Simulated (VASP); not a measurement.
Runs of VASP 6.6.1 on TaTe. The structure is that of space group Pm-3m (No. 221), or close to it. The cells are those of the table. 

```tsv
level	cell	k mesh	cutoff (eV)	smearing	gap on the mesh (eV)	pressure (GPa)	largest force (eV/Å)
BLYP+D4	a = 3.425 Å, 2 atoms	7 × 7 × 7	500	fermi-dirac 0.05 eV	none	(b)	-
PBE	a = 3.617 Å, 2 atoms	7 × 7 × 7	500	fermi-dirac 0.05 eV	none	(a)	0.04
PBE	a = 3.617 Å, 2 atoms	10 × 10 × 10	500	fermi-dirac 0.05 eV	none	-16.2	0.03
r2SCAN	a = 3.617 Å, 2 atoms	5 × 5 × 5	550	methfessel-paxton 0.05 eV	none	-18.1	0.01
```

Alike in all rows: task single point; potentials or basis VASP PAW PBE potentials, release 64 (Ta_pv, Te); no spin polarisation.

Q: Estimate the missing entries.

A: (a) -16.4; (b) 0.7.

Caveats: spin-orbit coupling is left out, which moves the levels of the heavy elements; the PAW data sets were made with another functional, which shifts forces and pressure a little (some runs); pairwise dispersion overbinds metals, which lowers pressure and volume (some runs).

A k mesh can miss the band edges, and the runs leave out spin-orbit coupling on Ta, Te.

A gap of «none» marks levels without a gap at the run's occupations.

Wall times with 2 atoms in the input: BLYP+D4 single point, 18 s on one MPI rank of AMD EPYC 9R14 (Zen 4); r2SCAN single point, 84 s on one MPI rank of Intel Xeon 6975P-C (Granite Rapids); PBE single point (2 runs), 42 s to 2.2 min each on one MPI rank of Intel Xeon 6975P-C (Granite Rapids). Each time covers all that its run computed. The hosts were shared with other jobs.
